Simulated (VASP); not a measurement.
Crystal: NiSe2.

```xyz
3
Lattice="0.0000 2.9480 2.9480 2.9480 0.0000 2.9480 2.9480 2.9480 0.0000" Properties=species:S:1:pos:R:3 pbc="T T T"
Ni    0.0000    0.0000    0.0000
Se    1.4740    1.4740    1.4740
Se    4.4220    4.4220    4.4220
```

Base run:

```yaml
Program: VASP 6.6.1
Functional: LDA
Potentials_or_basis: VASP PAW LDA potentials, release 64 (Ni, Se)
Cutoff: 600 eV
k_mesh: 6 × 6 × 6
Occupations: gaussian, width 0.05 eV
Spin: collinear spin, ferromagnetic start
Starting_moments: "[0.57, 0.07, 0.07] μB"
Hubbard_terms: Ni d U = 5.0 eV
```

Its results: pressure -2.7 GPa.

The run is repeated on the same cell with these changes: spin from collinear spin, ferromagnetic start to no spin polarisation; further incar settings from ALGO = Normal; EDIFF = 1e-06; NBANDS = 22 to ALGO = Normal; EDIFF = 1e-06; NBANDS = 18. What comes out?

Pressure -3.8 GPa.

Caveats: a cell with one magnetic atom can't hold antiferromagnetic order, which such compounds often take (at least some runs); the cell stands under tension (at least some runs); U without spin polarisation on a metal has little footing (at least some runs).

Of two timed runs behind this (LDA+U single point; inputs of 3 atoms), the shorter needed 20 s of wall time and the longer 44 s, on one MPI rank of Intel Xeon 8481C. Launch command: `mpirun -np 1 vasp_std > vasp.out`. The hosts were shared, so the times are rough.
